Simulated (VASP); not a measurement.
Here is a VASP 6.6.1 calculation.

Contents of INCAR:

```
SYSTEM = Ti3Sn
  PREC = Accurate
  ENCUT = 520
  EDIFF = 1E-6
  ISMEAR = -1
  SIGMA = 0.05
  LREAL = .FALSE.
  LASPH = .TRUE.
  NELM = 60
  ALGO = Normal
  ISIF = 2
  LWAVE = .FALSE.
  LCHARG = .FALSE.
  NBANDS = 33
```

The input KPOINTS:

```
regular mesh
0
G
  4 4 4
  0 0 0
```

POSCAR

```
Ti3Sn
1.0
    4.1569290000      0.0000000000      0.0000000000
    0.0000000000      4.1569290000      0.0000000000
    0.0000000000      0.0000000000      4.1569290000
Ti Sn
3 1
Direct
    0.4950410340      0.5027709099      0.0118688929
    0.4969189017     -0.0122312665      0.5147255987
    0.0041448544      0.5072970269      0.5122843644
   -0.0047549785     -0.0086230105      0.0179063570
```

Potentials or basis: VASP PAW LDA potentials, release 64 (Ti_sv, Sn_d).

The run is started by

```sh
$ cat potpaw_LDA.64/Ti_sv/POTCAR potpaw_LDA.64/Sn_d/POTCAR > POTCAR
$ mpirun -np 1 vasp_std > vasp.out
```

(1) What does it give for the band gap on the k mesh?

(2) Estimate the pressure.

(3) Predict the largest force.

Answers

(1) zero (bands 25 and 26 overlap by 0.80 eV).

(2) -7.4 GPa.

(3) 0.407 eV/Å.

Caveat: the k points lie up to 0.38 Å⁻¹ apart, too coarse for converged energies and pressures of a metal; spin-orbit coupling is left out, which moves the levels of the heavy elements.

Time and hardware: the LDA single point behind this (4 atoms in its input) took 93 s of wall time on one MPI rank of Intel Xeon 8259CL. The host was shared with other jobs, which can slow a run.
